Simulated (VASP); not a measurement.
# Br (Cmce) in VASP: a series of runs

Runs on Br. Level: PBE. Tasks: single point.

All numbers are computed with VASP 6.6.1; they aren't measurements. Logs are shortened: lines on timing, memory, paths and dates and some standing lists are left out, and cuts for length are marked.

**1. The cell of the first run**

Symmetry: Cmce, No. 64, orthorhombic system. Conventional cell: a = 6.771 Å, b = 4.676 Å, c = 8.760 Å, α = 90.00°, β = 90.00°, γ = 90.00°. Within 3.0 Å of Br (site symmetry m) lie 1 Br at 2.30 Å.

**2. Single point, PBE**

Input file INCAR:

```
ALGO = Normal
EDIFF = 1E-6
ENCUT = 500
GGA = PE
GGA_COMPAT = F
ISIF = 2
ISMEAR = -1
LASPH = T
LCHARG = F
LREAL = F
LWAVE = F
NBANDS = 22
NELM = 120
PREC = Accurate
SIGMA = 0.02
```

Input file KPOINTS:

```
k-points
0
Gamma
  5 5 3
```

Input file POSCAR:

```
Br
1.0
    3.3855238279     -2.3379315741      0.0000000000
    3.3855238279      2.3379315741      0.0000000000
    0.0000000000      0.0000000000      8.7599328054
Br
4
Direct
    0.8651000000      0.1349000000      0.1099000000
    0.6349000000      0.3651000000      0.6099000000
    0.1349000000      0.8651000000      0.8901000000
    0.3651000000      0.6349000000      0.3901000000
```

Potentials or basis: VASP PAW PBE potentials, release 64 (Br).

Launch:

```bash
$ cat potpaw_PBE.64/Br/POTCAR > POTCAR
$ mpirun -np 1 vasp_std > vasp.out
```

OUTCAR:

```text
EDIFF = 1E-6
   ENCUT = 500
   GGA = PE
   ISIF = 2
   ISMEAR = -1
   LASPH = T
   LREAL = F
   NELM = 120
   PREC = Accurate

 ion  position               nearest neighbor table
   1  0.865  0.135  0.110-   3 2.30
   2  0.635  0.365  0.610-   4 2.30
   3  0.135  0.865  0.890-   1 2.30
   4  0.365  0.635  0.390-   2 2.30

  LATTYP: Found a base centered orthorhombic cell.
 ALAT       =     4.6758631482
 B/A-ratio  =     1.4480850789
 C/A-ratio  =     1.8734365245

  Lattice vectors:

 A1 = (  -3.3855238279,  -2.3379315741,   0.0000000000)
 A2 = (   3.3855238279,  -2.3379315741,   0.0000000000)
 A3 = (   0.0000000000,   0.0000000000,   8.7599328054)

Analysis of symmetry for initial positions (statically):
=====================================================================
 Subroutine PRICEL returns:
 Original cell was already a primitive cell.

 Routine SETGRP: Setting up the symmetry group for a
 base centered orthorhombic supercell.

 Subroutine GETGRP returns: Found  8 space group operations
 (whereof  4 operations were pure point group operations)
 out of a pool of  8 trial point group operations.

The static configuration has the point symmetry C_2h.
 The point group associated with its full space group is D_2h.

Analysis of symmetry for dynamics (positions and initial velocities):
=====================================================================
 Subroutine PRICEL returns:
 Original cell was already a primitive cell.

 Routine SETGRP: Setting up the symmetry group for a
 base centered orthorhombic supercell.

 Subroutine GETGRP returns: Found  8 space group operations
 (whereof  4 operations were pure point group operations)
 out of a pool of  8 trial point group operations.

The dynamic configuration has the point symmetry C_2h.
 The point group associated with its full space group is D_2h.

 Subroutine INISYM returns: Found  8 space group operations
 (whereof  4 operations are pure point group operations),
 and found     1 'primitive' translations

----------------------------------------------------------------------------------------

                                     Primitive cell

  volume of cell :     138.6719

  direct lattice vectors                    reciprocal lattice vectors
     3.385523828 -2.337931574  0.000000000     0.147687633 -0.213864257  0.000000000
     3.385523828  2.337931574  0.000000000     0.147687633  0.213864257  0.000000000
     0.000000000  0.000000000  8.759932805     0.000000000  0.000000000  0.114156127

  length of vectors
     4.114328090  4.114328090  8.759932805     0.259902977  0.259902977  0.114156127

  position of ions in fractional coordinates (direct lattice)
     0.865100000  0.134900000  0.109900000
     0.634900000  0.365100000  0.609900000
     0.134900000  0.865100000  0.890100000
     0.365100000  0.634900000  0.390100000

  ion indices of the primitive-cell ions
   primitive index   ion index
                 1           1
                 2           2
                 3           3
                 4           4

----------------------------------------------------------------------------------------

 KPOINTS: k-points

Automatic generation of k-mesh.
 Grid dimensions read from file:
 generate k-points for:    5    5    3

 Generating k-lattice:

  Cartesian coordinates                     Fractional coordinates (reciprocal lattice)
     0.029537527 -0.042772851  0.000000000     0.200000000  0.000000000  0.000000000
     0.029537527  0.042772851  0.000000000     0.000000000  0.200000000  0.000000000
     0.000000000  0.000000000  0.038052042     0.000000000  0.000000000  0.333333333

  Length of vectors
     0.051980595  0.051980595  0.038052042

  Shift w.r.t. Gamma in fractional coordinates (k-lattice)
     0.000000000  0.000000000  0.000000000

 Subroutine IBZKPT returns following result:
 ===========================================

 Found     18 irreducible k-points:

 Following reciprocal coordinates:
            Coordinates               Weight
  0.000000  0.000000  0.000000      1.000000
  0.200000  0.000000  0.000000      4.000000
  0.400000  0.000000  0.000000      4.000000
  0.200000  0.200000  0.000000      2.000000
  0.400000  0.200000  0.000000      4.000000
 -0.400000  0.200000  0.000000      4.000000
[... 10 lines left out ...]
  0.400000  0.400000  0.333333      4.000000
 -0.400000  0.400000  0.333333      4.000000
   k-points           NKPTS =     18   k-points in BZ     NKDIM =     18   number of bands    NBANDS=     22
   number of dos      NEDOS =    301   number of ions     NIONS =      4
   total plane-waves  NPLWV =  57600
   dimension x,y,z NGX =    30 NGY =   30 NGZ =   64
   dimension x,y,z NGXF=    60 NGYF=   60 NGZF=  128
   ions per type =               4
   NGX,Y,Z   is equivalent  to a cutoff of  12.12, 12.12, 12.15 a.u.
   NGXF,Y,Z  is equivalent  to a cutoff of  24.24, 24.24, 24.29 a.u.
 SYSTEM =  unknown system
   PREC   = accura    normal or accurate (medium, high low for compatibility)
   ISTART =      0    job   : 0-new  1-cont  2-samecut
   ICHARG =      2    charge: 1-file 2-atom 10-const
   ISPIN  =      1    spin polarized calculation?
   LNONCOLLINEAR =      F non collinear calculations
   LSORBIT =      F    spin-orbit coupling
   LASPH  =      T    aspherical Exc in radial PAW
   ENCUT  =  500.0 eV  36.75 Ry    6.06 a.u.   7.50  7.50 15.97*2*pi/ulx,y,z
   NELM   =    120;   NELMIN=  2; NELMDL= -5     # of ELM steps
   EDIFF  = 0.1E-05   stopping-criterion for ELM
   LREAL  =      F    real-space projection
   EDIFFG = 0.1E-04   stopping-criterion for IOM
   NSW    =      0    number of steps for IOM
   IBRION =     -1    ionic relax: 0-MD 1-quasi-New 2-CG
   NFREE  =      0    steps in history (QN), initial steepest desc. (CG)
   ISIF   =      2    stress and relaxation
   ISYM   =      2    0-nonsym 1-usesym 2-fastsym
   POTIM  = 0.5000    time-step for ionic-motion
   TEBEG  =    0.0;   TEEND  =   0.0 temperature during run
   PSTRESS=    0.0 pullay stress
   NELECT =      28.0000    total number of electrons
   NUPDOWN=      -1.0000    fix difference up-down
   EMIN   =  10.00;   EMAX   =-10.00  energy-range for DOS
   EFERMI =   0.00;   METHOD = LEGACY
   ISMEAR =    -1;   SIGMA  =   0.02  broadening in eV -4-tet -1-fermi 0-gaus
   EFERMI_NEDOS =   21; number of points for ismear=-14 and -15
   IALGO  =     38    algorithm
   IMIX   =      4    mixing-type and parameters
     AMIX     =   0.40;   BMIX     =  1.00
     AMIX_MAG =   1.60;   BMIX_MAG =  1.00
  volume/ion in A,a.u.               =      34.67       233.95
  Fermi-wavevector in a.u.,A,eV,Ry     =   0.960428  1.814945 12.550306  0.922421
  Thomas-Fermi vector in A             =   2.089711
   LORBIT       =      0    0 simple, 1 ext, 2 COOP (PROOUT), +10 PAW based schemes
   GGA     = PE    functional components
   LHFCALC =     F    Hartree Fock is set to
   AEXX    =    0.0000 exact exchange contribution
   IVDW    =     0    specifies the selected vdW correction
   LEPSILON=     F    determine dielectric tensor
   LRPA    =     F    only Hartree local field effects (RPA)
 non-spin polarized calculation
  energy-cutoff  :      500.00
  volume of cell :      138.67
 maximum number of plane-waves:      3549
 NGX is ok and might be reduce to    30

 number of electron      28.0000010 magnetization

 Free energy of the ion-electron system (eV)
  ---------------------------------------------------
  ext. energy  EPLUGINS =         0.00000000
  ---------------------------------------------------
  free energy    TOTEN  =        -6.39864461 eV

  energy without entropy =       -6.39864461  energy(sigma->0) =       -6.39864461

 E-fermi :  -0.0657     XC(G=0):  -7.7736

 val. band max:       -0.5172674456   @ k =  -0.4000   0.4000   0.0000
 cond. band min:       1.3258240483   @ k =   0.0000   0.0000   0.0000
 fundamental gap:      1.8430914938
 Fermi energy:        -0.0656517357

 k-point     1 :       0.0000    0.0000    0.0000
  band No.  band energies     occupation
      1     -16.3089      2.00000
      2     -16.0066      2.00000
      3     -13.5702      2.00000
      4     -12.9413      2.00000
      5      -5.3242      2.00000
      6      -4.3760      2.00000
[... 14 lines left out ...]
     21       8.5259      0.00000
     22       8.8325      0.00000

 k-point     2 :       0.2000    0.0000    0.0000
  band No.  band energies     occupation
      1     -16.2342      2.00000
      2     -15.9850      2.00000
      3     -13.5125      2.00000
      4     -13.0080      2.00000
      5      -5.3245      2.00000
      6      -4.5452      2.00000
[... 14 lines left out ...]
     21       8.3972      0.00000
     22       9.0206      0.00000

 k-point     3 :       0.4000    0.0000    0.0000
  band No.  band energies     occupation
      1     -16.0778      2.00000
      2     -15.9795      2.00000
      3     -13.3653      2.00000
      4     -13.1757      2.00000
      5      -5.2759      2.00000
      6      -4.9785      2.00000
[... 14 lines left out ...]
     21       8.9149      0.00000
     22      10.0006      0.00000

 k-point     4 :       0.2000    0.2000    0.0000
  band No.  band energies     occupation
      1     -16.2365      2.00000
      2     -15.9566      2.00000
      3     -13.5140      2.00000
      4     -12.9440      2.00000
      5      -5.2687      2.00000
      6      -4.4580      2.00000
[... 14 lines left out ...]
     21       8.6611      0.00000
     22       8.8027      0.00000

 k-point     5 :       0.4000    0.2000    0.0000
  band No.  band energies     occupation
      1     -16.1315      2.00000
      2     -15.9230      2.00000
      3     -13.4300      2.00000
      4     -13.0227      2.00000
      5      -5.2397      2.00000
      6      -4.6827      2.00000
[... 267 lines left out ...]
 k-point    16 :      -0.2000    0.2000    0.3333
  band No.  band energies     occupation
      1     -16.0822      2.00000
      2     -16.0190      2.00000
      3     -13.3387      2.00000
      4     -13.2140      2.00000
      5      -5.1489      2.00000
      6      -4.9004      2.00000
[... 14 lines left out ...]
     21       9.1668      0.00000
     22       9.1767      0.00000

 k-point    17 :       0.4000    0.4000    0.3333
  band No.  band energies     occupation
      1     -16.0605      2.00000
      2     -15.9408      2.00000
      3     -13.2980      2.00000
      4     -13.0628      2.00000
      5      -5.0486      2.00000
      6      -4.7753      2.00000
[... 14 lines left out ...]
     21       8.7825      0.00000
     22       9.5121      0.00000

 k-point    18 :      -0.4000    0.4000    0.3333
  band No.  band energies     occupation
      1     -16.0241      2.00000
      2     -15.9335      2.00000
      3     -13.2883      2.00000
      4     -13.1156      2.00000
      5      -5.0593      2.00000
      6      -4.8482      2.00000
[... 14 lines left out ...]
     21       8.8201      0.00000
     22       9.4609      0.00000

------------------------ aborting loop because EDIFF is reached ----------------------------------------

  FORCE on cell =-STRESS in cart. coord.  units (eV):
  Direction    XX          YY          ZZ          XY          YZ          ZX
  --------------------------------------------------------------------------------------
  -------------------------------------------------------------------------------------
  Total        0.9310118      0.6361548      1.6738682      0.0000000      0.0000000      0.0000000
  in kB       10.7566577      7.3499597     19.3394179      0.0000000      0.0000000      0.0000000
  external PRESSURE =      12.4820118 kB  Pullay stress =       0.0000000 kB

 VOLUME and BASIS-vectors are now :
 -----------------------------------------------------------------------------
  energy-cutoff  :      500.00
  volume of cell :      138.67
      direct lattice vectors                 reciprocal lattice vectors
     3.385523828 -2.337931574  0.000000000     0.147687633 -0.213864257  0.000000000
     3.385523828  2.337931574  0.000000000     0.147687633  0.213864257  0.000000000
     0.000000000  0.000000000  8.759932805     0.000000000  0.000000000  0.114156127

 POSITION                                       TOTAL-FORCE (eV/Angst)
 -----------------------------------------------------------------------------------
      3.38552     -1.70716      0.96272         0.000000      0.293462      0.589160
      3.38552     -0.63077      5.34268         0.000000     -0.293462      0.589160
      3.38552      1.70716      7.79722         0.000000     -0.293462     -0.589160
      3.38552      0.63077      3.41725         0.000000      0.293462     -0.589160
 -----------------------------------------------------------------------------------
    total drift:                               -0.000000      0.000000     -0.000000

  FREE ENERGIE OF THE ION-ELECTRON SYSTEM (eV)
  ---------------------------------------------------
  free  energy   TOTEN  =        -6.3986446072 eV

  energy  without entropy=       -6.3986446072  energy(sigma->0) =       -6.39864461
```

Wall time 54 s (1 thread of Intel Xeon (Emerald Rapids), shared host); peak memory 0.23 GiB.

Results:

| Quantity | Value |
| --- | --- |
| Free energy | -6.3986 eV |
| Pressure | 1.2 GPa |
| Largest force | 0.658 eV/Å |
| Band gap on the k mesh | 1.84 eV (least direct gap 1.86 eV) |

Forces in eV/Å, atoms in the order of the input:
```
Br   0.000  0.293  0.589
Br   0.000 -0.293  0.589
Br   0.000 -0.293 -0.589
Br   0.000  0.293 -0.589
```

Stress tensor (GPa, compression positive):
```
1.08 0.00 0.00
0.00 0.73 0.00
0.00 0.00 1.93
```

Levels at points of the mesh, in eV from the valence-band top:
| k point | band 10 | band 11 | band 12 | band 13 | band 14 | band 15 | band 16 | band 17 | band 18 | band 19 |
| --- | --- | --- | --- | --- | --- | --- | --- | --- | --- | --- |
| (0.00, 0.00, 0.00) | -1.58 | -0.88 | -0.32 | -0.05 | -0.02 | 1.84 | 2.58 | 5.99 | 6.72 | 7.46 |

Caveat: this functional lacks dispersion, which holds the molecules together, so the pressure and a relaxed volume are unreliable. Expect the measured gap to be larger: semilocal functionals such as PBE lack the derivative discontinuity.

**3. Single point, PBE**

This run uses another cell than the first one, of 36.03 Å³/atom.

Input file INCAR:

```
ALGO = Normal
EDIFF = 1E-6
ENCUT = 500
GGA = PE
GGA_COMPAT = False
ISIF = 2
ISMEAR = -1
LASPH = True
LCHARG = True
LELF = True
LREAL = False
LVHAR = True
LWAVE = False
NBANDS = 22
NELM = 120
PREC = Accurate
SIGMA = 0.02
```

KPOINTS is that of step 2.

Input file POSCAR:

```
Br
1.0
    3.4292128250     -2.3681017607      0.0000000000
    3.4292128250      2.3681017607      0.0000000000
    0.0000000000      0.0000000000      8.8729766646
Br
4
Direct
    0.8651000000      0.1349000000      0.1099000000
    0.6349000000      0.3651000000      0.6099000000
    0.1349000000      0.8651000000      0.8901000000
    0.3651000000      0.6349000000      0.3901000000
```

Potentials or basis: VASP PAW PBE potentials, release 64 (Br).

Launch:

```bash
$ cat potpaw_PBE.64/Br/POTCAR > POTCAR
$ mpirun -np 1 vasp_std > vasp.out
```

Wall time 43 s (1 thread of Intel Xeon 8481C, shared host); peak memory 0.24 GiB.

The run converged. Its results:

- Free energy: -6.4234 eV
- Pressure: 0.2 GPa
- Largest force: 0.266 eV/Å
- Band gap on the k mesh: 1.73 eV (least direct gap 1.75 eV)

Forces on the atoms (eV/Å):
```
Br   0.000  0.062  0.258
Br   0.000 -0.062  0.258
Br   0.000 -0.062 -0.258
Br   0.000  0.062 -0.258
```

Stress tensor (GPa, compression positive):
```
 0.85  0.00  0.00
 0.00 -0.20  0.00
 0.00  0.00  0.04
```

Levels at points of the mesh, in eV from the valence-band top:
| k point | band 11 | band 12 | band 13 | band 14 | band 15 | band 16 | band 17 | band 18 |
| --- | --- | --- | --- | --- | --- | --- | --- | --- |
| (0.00, 0.00, 0.00) | -0.83 | -0.30 | -0.05 | -0.02 | 1.73 | 2.44 | 5.96 | 6.77 |

Caveat: this functional lacks dispersion, which holds the molecules together, so the pressure and a relaxed volume are unreliable.
